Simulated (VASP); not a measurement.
# SiB5 (F-43m) in VASP: a series of runs

SiB5 is run at these levels: PBE; tasks: single point, relaxation of cell and atoms.

Program: VASP 6.6.1. These are calculated values, not measurements. Logs are shortened: lines on timing, memory, paths and dates and some standing lists are left out, and cuts for length are marked.

## Step 1: The cell of the first run

It takes space group F-43m (No. 216, cubic). Conventional cell: a = 5.576 Å, b = 5.576 Å, c = 5.576 Å, α = 90.00°, β = 90.00°, γ = 90.00°. Si (site symmetry -43m) has 16 B at 2.32 to 2.41 Å within 3.1 Å. Within 3.0 Å of B (site symmetry -43m) lie 12 B at 2.30 Å and 4 Si at 2.41 Å. Within 2.5 Å of B (site symmetry 3m) lie 9 B at 1.90 to 2.30 Å and 3 Si at 2.32 Å.

The cell was generated, and may not be a known phase.

## Step 2: Single point, PBE

Input file INCAR:

```
SYSTEM = SiB5
  PREC = Accurate
  ENCUT = 500
  EDIFF = 1E-6
  ISMEAR = 0
  SIGMA = 0.1
  LREAL = .FALSE.
  LASPH = .TRUE.
  NELM = 120
  ALGO = Normal
  ISIF = 2
  LWAVE = .FALSE.
  LCHARG = .TRUE.
  GGA = PE
  LELF = .TRUE.
  LVHAR = .TRUE.
  NBANDS = 18
  GGA_COMPAT = .FALSE.
```

Input file KPOINTS:

```
regular mesh
0
G
  6 6 6
  0 0 0
```

Input file POSCAR:

```
SiB5
1.0
    0.0000000000      2.7877992008      2.7877992008
    2.7877992008      0.0000000000      2.7877992008
    2.7877992008      2.7877992008      0.0000000000
Si B
1 5
Direct
    0.0000000000      0.0000000000      0.0000000000
    0.2500000000      0.2500000000      0.2500000000
    0.1394533490      0.6201822170      0.6201822170
    0.6201822170      0.6201822170      0.6201822170
    0.6201822170      0.6201822170      0.1394533490
    0.6201822170      0.1394533490      0.6201822170
```

Potentials or basis: VASP PAW PBE potentials, release 64 (Si, B).

On the command line:

```sh
$ cat potpaw_PBE.64/Si/POTCAR potpaw_PBE.64/B/POTCAR > POTCAR
$ mpirun -np 1 vasp_std > vasp.out
```

OUTCAR:

```text
SYSTEM = SiB5
   PREC = Accurate
   ENCUT = 500
   EDIFF = 1E-6
   ISMEAR = 0
   LREAL = .FALSE.
   LASPH = .TRUE.
   NELM = 120
   ISIF = 2
   GGA = PE

 ion  position               nearest neighbor table
   1  0.000  0.000  0.000-   4 2.32   5 2.32   4 2.32   5 2.32   3 2.32   6 2.32   3 2.32   6 2.32
                             3 2.32   6 2.32   5 2.32   4 2.32   2 2.41   2 2.41   2 2.41   2 2.41
   2  0.250  0.250  0.250-   1 2.41   1 2.41   1 2.41   1 2.41
   3  0.139  0.620  0.620-   4 1.90   5 1.90   6 1.90   6 2.05   5 2.05   4 2.05   1 2.32   1 2.32
                             1 2.32
   4  0.620  0.620  0.620-   3 1.90   5 1.90   6 1.90   3 2.05   6 2.05   5 2.05   1 2.32   1 2.32
                             1 2.32
   5  0.620  0.620  0.139-   3 1.90   4 1.90   6 1.90   6 2.05   3 2.05   4 2.05   1 2.32   1 2.32
                             1 2.32
   6  0.620  0.139  0.620-   3 1.90   4 1.90   5 1.90   3 2.05   5 2.05   4 2.05   1 2.32   1 2.32
                             1 2.32

  LATTYP: Found a face centered cubic cell.
 ALAT       =     5.5755984016

  Lattice vectors:

 A1 = (   0.0000000000,   2.7877992008,   2.7877992008)
 A2 = (   2.7877992008,   0.0000000000,   2.7877992008)
 A3 = (   2.7877992008,   2.7877992008,   0.0000000000)

Analysis of symmetry for initial positions (statically):
=====================================================================
 Subroutine PRICEL returns:
 Original cell was already a primitive cell.

 Routine SETGRP: Setting up the symmetry group for a
 face centered cubic supercell.

 Subroutine GETGRP returns: Found 24 space group operations
 (whereof 24 operations were pure point group operations)
 out of a pool of 48 trial point group operations.

The static configuration has the point symmetry T_d .

Analysis of symmetry for dynamics (positions and initial velocities):
=====================================================================
 Subroutine PRICEL returns:
 Original cell was already a primitive cell.

 Routine SETGRP: Setting up the symmetry group for a
 face centered cubic supercell.

 Subroutine GETGRP returns: Found 24 space group operations
 (whereof 24 operations were pure point group operations)
 out of a pool of 48 trial point group operations.

The dynamic configuration has the point symmetry T_d .

 Subroutine INISYM returns: Found 24 space group operations
 (whereof 24 operations are pure point group operations),
 and found     1 'primitive' translations

----------------------------------------------------------------------------------------

                                     Primitive cell

  volume of cell :      43.3326

  direct lattice vectors                    reciprocal lattice vectors
     0.000000000  2.787799201  2.787799201    -0.179352946  0.179352946  0.179352946
     2.787799201  0.000000000  2.787799201     0.179352946 -0.179352946  0.179352946
     2.787799201  2.787799201  0.000000000     0.179352946  0.179352946 -0.179352946

  length of vectors
     3.942543439  3.942543439  3.942543439     0.310648415  0.310648415  0.310648415

  position of ions in fractional coordinates (direct lattice)
     0.000000000  0.000000000  0.000000000
     0.250000000  0.250000000  0.250000000
     0.139453349  0.620182217  0.620182217
     0.620182217  0.620182217  0.620182217
     0.620182217  0.620182217  0.139453349
     0.620182217  0.139453349  0.620182217

  ion indices of the primitive-cell ions
   primitive index   ion index
                 1           1
                 2           2
                 3           3
                 4           4
                 5           5
                 6           6

----------------------------------------------------------------------------------------

 KPOINTS: regular mesh

Automatic generation of k-mesh.
 Grid dimensions read from file:
 generate k-points for:    6    6    6

 Generating k-lattice:

  Cartesian coordinates                     Fractional coordinates (reciprocal lattice)
    -0.029892158  0.029892158  0.029892158     0.166666667  0.000000000  0.000000000
     0.029892158 -0.029892158  0.029892158     0.000000000  0.166666667  0.000000000
     0.029892158  0.029892158 -0.029892158     0.000000000  0.000000000  0.166666667

  Length of vectors
     0.051774736  0.051774736  0.051774736

  Shift w.r.t. Gamma in fractional coordinates (k-lattice)
     0.000000000  0.000000000  0.000000000

 Subroutine IBZKPT returns following result:
 ===========================================

 Found     16 irreducible k-points:

 Following reciprocal coordinates:
            Coordinates               Weight
  0.000000  0.000000  0.000000      1.000000
  0.166667  0.000000  0.000000      8.000000
  0.333333  0.000000  0.000000      8.000000
  0.500000  0.000000  0.000000      4.000000
  0.166667  0.166667  0.000000      6.000000
  0.333333  0.166667  0.000000     24.000000
[... 8 lines left out ...]
 -0.333333  0.333333  0.166667     24.000000
 -0.333333  0.500000  0.166667     12.000000
   k-points           NKPTS =     16   k-points in BZ     NKDIM =     16   number of bands    NBANDS=     18
   number of dos      NEDOS =    301   number of ions     NIONS =      6
   total plane-waves  NPLWV =  27000
   dimension x,y,z NGX =    30 NGY =   30 NGZ =   30
   dimension x,y,z NGXF=    60 NGYF=   60 NGZF=   60
   ions per type =               1   5
   NGX,Y,Z   is equivalent  to a cutoff of  12.65, 12.65, 12.65 a.u.
   NGXF,Y,Z  is equivalent  to a cutoff of  25.30, 25.30, 25.30 a.u.
 SYSTEM =  SiB5
   PREC   = accura    normal or accurate (medium, high low for compatibility)
   ISTART =      0    job   : 0-new  1-cont  2-samecut
   ICHARG =      2    charge: 1-file 2-atom 10-const
   ISPIN  =      1    spin polarized calculation?
   LNONCOLLINEAR =      F non collinear calculations
   LSORBIT =      F    spin-orbit coupling
   LASPH  =      T    aspherical Exc in radial PAW
   ENCUT  =  500.0 eV  36.75 Ry    6.06 a.u.   7.19  7.19  7.19*2*pi/ulx,y,z
   NELM   =    120;   NELMIN=  2; NELMDL= -5     # of ELM steps
   EDIFF  = 0.1E-05   stopping-criterion for ELM
   LREAL  =      F    real-space projection
   EDIFFG = 0.1E-04   stopping-criterion for IOM
   NSW    =      0    number of steps for IOM
   IBRION =     -1    ionic relax: 0-MD 1-quasi-New 2-CG
   NFREE  =      0    steps in history (QN), initial steepest desc. (CG)
   ISIF   =      2    stress and relaxation
   ISYM   =      2    0-nonsym 1-usesym 2-fastsym
   POTIM  = 0.5000    time-step for ionic-motion
   TEBEG  =    0.0;   TEEND  =   0.0 temperature during run
   PSTRESS=    0.0 pullay stress
   NELECT =      19.0000    total number of electrons
   NUPDOWN=      -1.0000    fix difference up-down
   EMIN   =  10.00;   EMAX   =-10.00  energy-range for DOS
   EFERMI =   0.00;   METHOD = LEGACY
   ISMEAR =     0;   SIGMA  =   0.10  broadening in eV -4-tet -1-fermi 0-gaus
   EFERMI_NEDOS =   21; number of points for ismear=-14 and -15
   IALGO  =     38    algorithm
   IMIX   =      4    mixing-type and parameters
     AMIX     =   0.40;   BMIX     =  1.00
     AMIX_MAG =   1.60;   BMIX_MAG =  1.00
  volume/ion in A,a.u.               =       7.22        48.74
  Fermi-wavevector in a.u.,A,eV,Ry     =   1.243716  2.350282 21.045892  1.546829
  Thomas-Fermi vector in A             =   2.378015
   LORBIT       =      0    0 simple, 1 ext, 2 COOP (PROOUT), +10 PAW based schemes
   GGA     = PE    functional components
   LHFCALC =     F    Hartree Fock is set to
   AEXX    =    0.0000 exact exchange contribution
   IVDW    =     0    specifies the selected vdW correction
   LEPSILON=     F    determine dielectric tensor
   LRPA    =     F    only Hartree local field effects (RPA)
 non-spin polarized calculation
 Gauss-broadening in eV      SIGMA  =   0.10
  energy-cutoff  :      500.00
  volume of cell :       43.33
 maximum number of plane-waves:      1113
 NGX is ok and might be reduce to    30

 number of electron      18.9999999 magnetization

 Free energy of the ion-electron system (eV)
  ---------------------------------------------------
  ext. energy  EPLUGINS =         0.00000000
  ---------------------------------------------------
  free energy    TOTEN  =       -30.15472298 eV

  energy without entropy =      -30.13573518  energy(sigma->0) =      -30.14522908

 E-fermi :  10.8166     XC(G=0): -12.5477

 val. band max:       10.8163495092   @ k =   0.3333   0.1667   0.0000
 cond. band min:      10.8237218561   @ k =   0.1667   0.1667   0.0000
 fundamental gap:      0.0073723469
 Fermi energy:        10.8166319145

 k-point     1 :       0.0000    0.0000    0.0000
  band No.  band energies     occupation
      1      -7.3066      2.00000
      2       1.4358      2.00000
      3       3.5167      2.00000
      4       3.5167      2.00000
      5       3.5167      2.00000
      6       6.4550      2.00000
[... 10 lines left out ...]
     17      19.7374      0.00000
     18      19.7374      0.00000

 k-point     2 :       0.1667    0.0000    0.0000
  band No.  band energies     occupation
      1      -6.9706      2.00000
      2       0.5342      2.00000
      3       2.0788      2.00000
      4       3.3368      2.00000
      5       3.3368      2.00000
      6       6.2675      2.00000
[... 10 lines left out ...]
     17      18.8308      0.00000
     18      18.8308      0.00000

 k-point     3 :       0.3333    0.0000    0.0000
  band No.  band energies     occupation
      1      -5.9689      2.00000
      2      -2.0116      2.00000
      3       1.6370      2.00000
      4       3.2072      2.00000
      5       3.2072      2.00000
      6       4.9465      2.00000
[... 244 lines left out ...]
 k-point    15 :      -0.3333    0.3333    0.1667
  band No.  band energies     occupation
      1      -3.7176      2.00000
      2      -3.1556      2.00000
      3      -1.0691      2.00000
      4      -0.3054      2.00000
      5       3.5626      2.00000
      6       5.2023      2.00000
[... 10 lines left out ...]
     17      18.0836      0.00000
     18      18.2586      0.00000

 k-point    16 :      -0.3333    0.5000    0.1667
  band No.  band energies     occupation
      1      -3.2647      2.00000
      2      -2.6733      2.00000
      3      -1.5403      2.00000
      4      -1.1528      2.00000
      5       3.4616      2.00000
      6       3.7261      2.00000
[... 10 lines left out ...]
     17      17.1597      0.00000
     18      17.7869      0.00000

------------------------ aborting loop because EDIFF is reached ----------------------------------------

  FORCE on cell =-STRESS in cart. coord.  units (eV):
  Direction    XX          YY          ZZ          XY          YZ          ZX
  --------------------------------------------------------------------------------------
  -------------------------------------------------------------------------------------
  Total       -0.1014335     -0.1014335     -0.1014335      0.0000000      0.0000000      0.0000000
  in kB       -3.7504010     -3.7504010     -3.7504010      0.0000000      0.0000000      0.0000000
  external PRESSURE =      -3.7504010 kB  Pullay stress =       0.0000000 kB

 VOLUME and BASIS-vectors are now :
 -----------------------------------------------------------------------------
  energy-cutoff  :      500.00
  volume of cell :       43.33
      direct lattice vectors                 reciprocal lattice vectors
     0.000000000  2.787799201  2.787799201    -0.179352946  0.179352946  0.179352946
     2.787799201  0.000000000  2.787799201     0.179352946 -0.179352946  0.179352946
     2.787799201  2.787799201  0.000000000     0.179352946  0.179352946 -0.179352946

 POSITION                                       TOTAL-FORCE (eV/Angst)
 -----------------------------------------------------------------------------------
      0.00000      0.00000      0.00000         0.000000     -0.000000     -0.000000
      1.39390      1.39390      1.39390        -0.000000     -0.000000     -0.000000
      3.45789      2.11771      2.11771        -0.004565      0.004565      0.004565
      3.45789      3.45789      3.45789        -0.004565     -0.004565     -0.004565
      2.11771      2.11771      3.45789         0.004565      0.004565     -0.004565
      2.11771      3.45789      2.11771         0.004565     -0.004565      0.004565
 -----------------------------------------------------------------------------------
    total drift:                               -0.000000     -0.000000      0.000000

  FREE ENERGIE OF THE ION-ELECTRON SYSTEM (eV)
  ---------------------------------------------------
  free  energy   TOTEN  =       -30.1547229822 eV

  energy  without entropy=      -30.1357351812  energy(sigma->0) =      -30.14522908
```

It took 19 s on 1 thread of Intel Xeon 8481C, shared host; peak memory 0.16 GiB.

What came out:

| Item | Value |
| --- | --- |
| Free energy | -30.1547 eV |
| Pressure | -0.4 GPa |
| Largest force | 0.008 eV/Å |
| Band gap on the k mesh | zero (an odd number of electrons rules out a gap without spin polarisation) |

Forces on the atoms (eV/Å):
```
Si   0.000  0.000  0.000
B    0.000  0.000  0.000
B   -0.005  0.005  0.005
B   -0.005 -0.005 -0.005
B    0.005  0.005 -0.005
B    0.005 -0.005  0.005
```

Caveat: an odd number of electrons without spin polarisation forces a metal; a magnetic or distorted state may lie lower.

## Step 3: Relaxation of cell and atoms, PBE

Input file INCAR:

```
SYSTEM = SiB5
PREC = Accurate
ENCUT = 500
EDIFF = 1E-7
ISMEAR = 0
SIGMA = 0.1
LREAL = .False.
LASPH = .True.
NELM = 120
ALGO = Normal
ISIF = 3
LWAVE = .False.
LCHARG = .False.
GGA = PE
IBRION = 2
NSW = 100
EDIFFG = -0.01
GGA_COMPAT = .False.
NELMIN = 4
```

Input file KPOINTS:

```
Automatic mesh
0
Gamma
  12 12 12
  0 0 0
```

Input file POSCAR:

```
SiB5
1.0
    0.0000000000      2.7877992008      2.7877992008
    2.7877992008      0.0000000000      2.7877992008
    2.7877992008      2.7877992008      0.0000000000
Si B
1 5
Direct
    0.0000000000      0.0000000000      0.0000000000
    0.7500000000      0.7500000000      0.7500000000
    0.3798177830      0.3798177830      0.8605466510
    0.3798177830      0.8605466510      0.3798177830
    0.3798177830      0.3798177830      0.3798177830
    0.8605466510      0.3798177830      0.3798177830
```

Potentials or basis: VASP PAW PBE potentials, release 64 (Si, B).

On the command line:

```sh
$ cat potpaw_PBE.64/Si/POTCAR potpaw_PBE.64/B/POTCAR > POTCAR
$ mpirun -np 1 vasp_std > vasp.out
```

Wall time 2.6 min (1 thread of Intel Xeon 8481C, shared host); peak memory 0.18 GiB.

It converged, with:

* Free energy: -30.1354 eV
* Relaxed volume: 7.14 Å³/atom
* Relaxed cell: a = 3.928 Å, b = 3.928 Å, c = 3.928 Å, α = 60.00°, β = 60.00°, γ = 60.00°
* Space group after relaxing (to 0.1 Å): F-43m (No. 216)
* Energy gained by relaxing: 1.8 meV/atom
* Ionic steps: 4
* Pressure after relaxing: -0.1 GPa
* Largest force after relaxing: 0.008 eV/Å

Forces on the atoms (eV/Å):
```
Si   0.000  0.000  0.000
B    0.000  0.000  0.000
B   -0.005 -0.005  0.005
B   -0.005  0.005 -0.005
B    0.005  0.005  0.005
B    0.005 -0.005 -0.005
```

The path:
| step | energy change (eV) | largest force (eV/Å) | pressure (GPa) | volume (Å³) |
| --- | --- | --- | --- | --- |
| 1 | 0.0000 | 0.2159 | -1.62 | 43.33 |
| 2 | -0.0091 | 0.1065 | 0.02 | 42.88 |
| 3 | -0.0100 | 0.0542 | 0.81 | 42.67 |
| 4 | -0.0108 | 0.0084 | -0.13 | 42.86 |

Final structure:
```yaml
crystal:
  lattice:
    - [0.00000, 2.77754, 2.77754]
    - [2.77754, 0.00000, 2.77754]
    - [2.77754, 2.77754, 0.00000]
  atoms:
    - { symbol: Si, position: [0.00000, 0.00000, 0.00000] }
    - { symbol: B, position: [0.75000, 0.75000, 0.75000] }
    - { symbol: B, position: [0.37781, 0.37781, 0.86657] }
    - { symbol: B, position: [0.37781, 0.86657, 0.37781] }
    - { symbol: B, position: [0.37781, 0.37781, 0.37781] }
    - { symbol: B, position: [0.86657, 0.37781, 0.37781] }
```

Levels at points of the mesh, in eV from the Fermi level:
```csv
k point,band 6,band 7,band 8,band 9,band 10,band 11,band 12,band 13
"(0.00, 0.00, 0.00)",-4.19,-4.19,-4.19,-3.85,-2.98,-2.98,-0.07,-0.07
"(0.50, 0.00, 0.00)",-6.37,-6.37,-4.43,0.19,0.19,0.58,2.54,2.92
"(0.50, 0.50, 0.00)",-9.72,0.81,1.34,1.34,1.43,1.44,2.07,3.81
```

Caveat: the highest band is partly filled, so the run has too few bands.
